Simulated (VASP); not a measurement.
# Sr (I4/mmm) in VASP: relaxation of cell and atoms with PBEsol

Aim: the relaxation of cell and atoms of Sr with PBEsol.

All numbers are computed with VASP 6.6.1; they aren't measurements. Logs are shortened: lines on timing, memory, paths and dates and some standing lists are left out, and cuts for length are marked.

### Step 1. The cell of the first run

The structure is tetragonal, space group I4/mmm (No. 139). Conventional cell: a = 4.275 Å, b = 4.275 Å, c = 6.504 Å, α = 90.00°, β = 90.00°, γ = 90.00°. Sr (site symmetry 4/mmm) has 12 Sr at 4.28 to 4.44 Å within 5.6 Å.

### Step 2. Relaxation of cell and atoms, PBEsol

Input file INCAR:

```
PREC = Accurate ; ENCUT = 600
EDIFF = 1E-6 ; ISMEAR = 0
SIGMA = 0.1 ; LREAL = False
LASPH = True ; NELM = 80
ALGO = Fast ; ISIF = 3
LWAVE = False ; LCHARG = False
GGA = PS ; IBRION = 2
NSW = 100 ; EDIFFG = -0.01
```

Input file KPOINTS:

```
Automatic mesh
0
Gamma
  18 18 18
```

Input file POSCAR:

```
Sr
1.0
   -2.1377003504      2.1377003504      3.2521992324
    2.1377003504     -2.1377003504      3.2521992324
    2.1377003504      2.1377003504     -3.2521992324
Sr
1
Direct
    0.0000000000      0.0000000000      0.0000000000
```

Potentials or basis: VASP PAW PBE potentials, release 64 (Sr_sv).

On the command line:

```bash
$ cat potpaw_PBE.64/Sr_sv/POTCAR > POTCAR
$ mpirun -np 1 vasp_std > vasp.out
```

OUTCAR:

```text
PREC = Accurate
   ENCUT = 600
   EDIFF = 1E-6
   ISMEAR = 0
   LREAL = False
   LASPH = True
   NELM = 80
   ISIF = 3
   GGA = PS
   IBRION = 2
   NSW = 100
   EDIFFG = -0.01

 ion  position               nearest neighbor table
   1  0.000  0.000  0.000-

  LATTYP: Found a body centered tetragonal cell.
 ALAT       =     4.2754007008
 C/A-ratio  =     1.5213541186

  Lattice vectors:

 A1 = (  -2.1377003504,   2.1377003504,   3.2521992324)
 A2 = (   2.1377003504,  -2.1377003504,   3.2521992324)
 A3 = (   2.1377003504,   2.1377003504,  -3.2521992324)

Analysis of symmetry for initial positions (statically):
=====================================================================
 Subroutine PRICEL returns:
 Original cell was already a primitive cell.

 Routine SETGRP: Setting up the symmetry group for a
 body centered tetragonal supercell.

 Subroutine GETGRP returns: Found 16 space group operations
 (whereof 16 operations were pure point group operations)
 out of a pool of 16 trial point group operations.

The static configuration has the point symmetry D_4h.

Analysis of symmetry for dynamics (positions and initial velocities):
=====================================================================
 Subroutine PRICEL returns:
 Original cell was already a primitive cell.

 Routine SETGRP: Setting up the symmetry group for a
 body centered tetragonal supercell.

 Subroutine GETGRP returns: Found 16 space group operations
 (whereof 16 operations were pure point group operations)
 out of a pool of 16 trial point group operations.

The dynamic configuration has the point symmetry D_4h.

 Subroutine INISYM returns: Found 16 space group operations
 (whereof 16 operations are pure point group operations),
 and found     1 'primitive' translations

----------------------------------------------------------------------------------------

                                     Primitive cell

  volume of cell :      59.4471

  direct lattice vectors                    reciprocal lattice vectors
    -2.137700350  2.137700350  3.252199232     0.000000000  0.233896205  0.153742119
     2.137700350 -2.137700350  3.252199232     0.233896205  0.000000000  0.153742119
     2.137700350  2.137700350 -3.252199232     0.233896205  0.233896205  0.000000000

  length of vectors
     4.440306906  4.440306906  4.440306906     0.279900114  0.279900114  0.330779186

  position of ions in fractional coordinates (direct lattice)
     0.000000000  0.000000000  0.000000000

  ion indices of the primitive-cell ions
   primitive index   ion index
                 1           1

----------------------------------------------------------------------------------------

 KPOINTS: Automatic mesh

Automatic generation of k-mesh.
 Grid dimensions read from file:
 generate k-points for:   18   18   18

 Generating k-lattice:

  Cartesian coordinates                     Fractional coordinates (reciprocal lattice)
     0.000000000  0.012994234  0.008541229     0.055555556  0.000000000  0.000000000
     0.012994234  0.000000000  0.008541229     0.000000000  0.055555556  0.000000000
     0.012994234  0.012994234  0.000000000     0.000000000  0.000000000  0.055555556

  Length of vectors
     0.015550006  0.015550006  0.018376621

  Shift w.r.t. Gamma in fractional coordinates (k-lattice)
     0.000000000  0.000000000  0.000000000

 Subroutine IBZKPT returns following result:
 ===========================================

 Found    480 irreducible k-points:

 Following reciprocal coordinates:
            Coordinates               Weight
  0.000000  0.000000  0.000000      1.000000
  0.055556  0.000000  0.000000      8.000000
  0.111111  0.000000  0.000000      8.000000
  0.166667  0.000000 -0.000000      8.000000
  0.222222  0.000000 -0.000000      8.000000
  0.277778  0.000000 -0.000000      8.000000
[... 16 lines left out ...]
 -0.277778  0.055556  0.000000     16.000000
 -0.222222  0.055556  0.000000     16.000000
 [... further k-points ...]
   k-points           NKPTS =    480   k-points in BZ     NKDIM =    480   number of bands    NBANDS=      9
   number of dos      NEDOS =    301   number of ions     NIONS =      1
   total plane-waves  NPLWV =  46656
   dimension x,y,z NGX =    36 NGY =   36 NGZ =   36
   dimension x,y,z NGXF=    72 NGYF=   72 NGZF=   72
   ions per type =               1
   NGX,Y,Z   is equivalent  to a cutoff of  13.48, 13.48, 13.48 a.u.
   NGXF,Y,Z  is equivalent  to a cutoff of  26.96, 26.96, 26.96 a.u.
 SYSTEM =  unknown system
   PREC   = accura    normal or accurate (medium, high low for compatibility)
   ISTART =      0    job   : 0-new  1-cont  2-samecut
   ICHARG =      2    charge: 1-file 2-atom 10-const
   ISPIN  =      1    spin polarized calculation?
   LNONCOLLINEAR =      F non collinear calculations
   LSORBIT =      F    spin-orbit coupling
   LASPH  =      T    aspherical Exc in radial PAW
   ENCUT  =  600.0 eV  44.10 Ry    6.64 a.u.   8.87  8.87  8.87*2*pi/ulx,y,z
   NELM   =     80;   NELMIN=  2; NELMDL= -5     # of ELM steps
   EDIFF  = 0.1E-05   stopping-criterion for ELM
   LREAL  =      F    real-space projection
   EDIFFG = -.1E-01   stopping-criterion for IOM
   NSW    =    100    number of steps for IOM
   IBRION =      2    ionic relax: 0-MD 1-quasi-New 2-CG
   NFREE  =      1    steps in history (QN), initial steepest desc. (CG)
   ISIF   =      3    stress and relaxation
   ISYM   =      2    0-nonsym 1-usesym 2-fastsym
   POTIM  = 0.5000    time-step for ionic-motion
   TEBEG  =    0.0;   TEEND  =   0.0 temperature during run
   PSTRESS=    0.0 pullay stress
   NELECT =      10.0000    total number of electrons
   NUPDOWN=      -1.0000    fix difference up-down
   EMIN   =  10.00;   EMAX   =-10.00  energy-range for DOS
   EFERMI =   0.00;   METHOD = LEGACY
   ISMEAR =     0;   SIGMA  =   0.10  broadening in eV -4-tet -1-fermi 0-gaus
   EFERMI_NEDOS =   21; number of points for ismear=-14 and -15
   IALGO  =     68    algorithm
   IMIX   =      4    mixing-type and parameters
     AMIX     =   0.40;   BMIX     =  1.00
     AMIX_MAG =   1.60;   BMIX_MAG =  1.00
  volume/ion in A,a.u.               =      59.45       401.17
  Fermi-wavevector in a.u.,A,eV,Ry     =   0.903714  1.707773 11.111876  0.816700
  Thomas-Fermi vector in A             =   2.027074
   LORBIT       =      0    0 simple, 1 ext, 2 COOP (PROOUT), +10 PAW based schemes
   GGA     = PS    functional components
   LHFCALC =     F    Hartree Fock is set to
   AEXX    =    0.0000 exact exchange contribution
   IVDW    =     0    specifies the selected vdW correction
   LEPSILON=     F    determine dielectric tensor
   LRPA    =     F    only Hartree local field effects (RPA)
 conjugate gradient relaxation of ions
 non-spin polarized calculation
 RMM-DIIS sequential band-by-band and
 Gauss-broadening in eV      SIGMA  =   0.10
  energy-cutoff  :      600.00
  volume of cell :       59.45
 maximum number of plane-waves:      2020
   NGX = 17   NGY = 17   NGZ = 17

--------------------------------------- Ionic step        1  -------------------------------------------

 number of electron      10.0000000 magnetization

 Free energy of the ion-electron system (eV)
  ---------------------------------------------------
  ext. energy  EPLUGINS =         0.00000000
  ---------------------------------------------------
  free energy    TOTEN  =        -1.80476509 eV

  energy without entropy =       -1.79657075  energy(sigma->0) =       -1.80066792

------------------------ aborting loop because EDIFF is reached ----------------------------------------

  FORCE on cell =-STRESS in cart. coord.  units (eV):
  Direction    XX          YY          ZZ          XY          YZ          ZX
  --------------------------------------------------------------------------------------
  -------------------------------------------------------------------------------------
  Total       -0.4296386     -0.4296386     -0.6169128      0.0000000      0.0000000      0.0000000
  in kB      -11.5793213    -11.5793213    -16.6266058      0.0000000      0.0000000      0.0000000
  external PRESSURE =     -13.2617495 kB  Pullay stress =       0.0000000 kB
[... 86 lines left out ...]
  FREE ENERGIE OF THE ION-ELECTRON SYSTEM (eV)
  ---------------------------------------------------
  free  energy   TOTEN  =        -1.8410775073 eV

  energy  without entropy=       -1.8351647746  energy(sigma->0) =       -1.83812114

[... ionic steps 4 to 10 ...]

--------------------------------------- Ionic step       11  -------------------------------------------

 number of electron      10.0000000 magnetization

------------------------ aborting loop because EDIFF is reached ----------------------------------------

  FORCE on cell =-STRESS in cart. coord.  units (eV):
  Direction    XX          YY          ZZ          XY          YZ          ZX
  --------------------------------------------------------------------------------------
  -------------------------------------------------------------------------------------
  Total       -0.0115260     -0.0115260     -0.0088421      0.0000000     -0.0000000      0.0000000
  in kB       -0.3546014     -0.3546014     -0.2720296      0.0000000     -0.0000000      0.0000000
  external PRESSURE =      -0.3270775 kB  Pullay stress =       0.0000000 kB
[... 55 lines left out ...]
  energy  without entropy=       -1.8374328226  energy(sigma->0) =       -1.84029776

--------------------------------------- Ionic step       13  -------------------------------------------

 number of electron      10.0000000 magnetization

 Free energy of the ion-electron system (eV)
  ---------------------------------------------------
  ext. energy  EPLUGINS =         0.00000000
  ---------------------------------------------------
  free energy    TOTEN  =        -1.84316923 eV

  energy without entropy =       -1.83740179  energy(sigma->0) =       -1.84028551

 E-fermi :   1.7137     XC(G=0):  -7.6118

 val. band max:        1.7128844440   @ k =  -0.4444  -0.4444   0.1667
 cond. band min:       1.7150423730   @ k =   0.2778   0.2778   0.1667
 fundamental gap:      0.0021579290
 Fermi energy:         1.7137111731

 k-point     1 :       0.0000    0.0000    0.0000
  band No.  band energies     occupation
      1     -34.7321      2.00000
      2     -16.6224      2.00000
      3     -16.6224      2.00000
      4     -16.6221      2.00000
      5      -2.0540      2.00000
      6       4.0819      0.00000
      7       4.0819      0.00000
      8       4.0935      0.00000
      9       5.6647      0.00000
[... 265 lines left out ...]
 k-point    24 :      -0.2222    0.0556    0.0000
  band No.  band energies     occupation
      1     -34.7251      2.00000
      2     -16.7127      2.00000
      3     -16.6390      2.00000
      4     -16.6346      2.00000
      5      -1.3325      2.00000
      6       3.2218      0.00000
      7       4.2656      0.00000
      8       4.2910      0.00000
      9       5.2271      0.00000

 [... further k-points ...]

------------------------ aborting loop because EDIFF is reached ----------------------------------------

  FORCE on cell =-STRESS in cart. coord.  units (eV):
  Direction    XX          YY          ZZ          XY          YZ          ZX
  --------------------------------------------------------------------------------------
  -------------------------------------------------------------------------------------
  Total       -0.0036426     -0.0036426      0.0003576      0.0000000     -0.0000000      0.0000000
  in kB       -0.1124056     -0.1124056      0.0110341      0.0000000     -0.0000000      0.0000000
  external PRESSURE =      -0.0712590 kB  Pullay stress =       0.0000000 kB
[... 16 lines left out ...]
  FREE ENERGIE OF THE ION-ELECTRON SYSTEM (eV)
  ---------------------------------------------------
  free  energy   TOTEN  =        -1.8431692292 eV

  energy  without entropy=       -1.8374017927  energy(sigma->0) =       -1.84028551

 reached required accuracy - stopping structural energy minimisation
```

Wall time 16 min (1 thread of Intel Xeon 6975P-C (Granite Rapids), shared host); peak memory 0.53 GiB.

What came out:

```yaml
Free_energy: -1.8432 eV
Relaxed_volume: 51.92 Å³/atom
Relaxed_cell: a = 4.186 Å, b = 4.186 Å, c = 4.186 Å, α = 119.93°, β = 119.93°, γ = 90.12°
Space_group_after_relaxing_to_0.1_Å: Fm-3m (No. 225)
Energy_gained_by_relaxing: 38.4 meV/atom
Ionic_steps: 13
Pressure_after_relaxing: 0.0 GPa
Band_gap_on_the_k_mesh: zero (filled and empty bands overlap)
```

Step by step:
| step | energy change (eV) | largest force (eV/Å) | pressure (GPa) | volume (Å³) |
| --- | --- | --- | --- | --- |
| 1 | 0.0000 | 0.0000 | -1.33 | 59.45 |
| 2 | -0.0278 | 0.0000 | -0.71 | 55.31 |
| 3 | -0.0363 | 0.0000 | -0.09 | 52.25 |
| 4 | -0.0365 | 0.0000 | 0.05 | 51.70 |
| 5 | -0.0365 | 0.0000 | 0.00 | 51.85 |
| 6 | -0.0369 | 0.0000 | -0.01 | 51.88 |
| 7 | -0.0379 | 0.0000 | 0.01 | 51.96 |
| 8 | -0.0384 | 0.0000 | -0.04 | 52.09 |
| 9 | -0.0384 | 0.0000 | -0.02 | 52.07 |
| 10 | -0.0384 | 0.0000 | -0.05 | 52.08 |
| 11 | -0.0384 | 0.0000 | -0.03 | 52.08 |
| 12 | -0.0384 | 0.0000 | 0.05 | 51.84 |
| 13 | -0.0384 | 0.0000 | -0.01 | 51.92 |

Final structure:
```yaml
crystal:
  lattice:
    - [-2.09521, 2.09521, 2.95680]
    - [2.09521, -2.09521, 2.95680]
    - [2.09521, 2.09521, -2.95680]
  atoms:
    - { symbol: Sr, position: [0.00000, 0.00000, 0.00000] }
```

Caveat: the PAW data sets were made with another functional, which shifts forces and pressure a little.
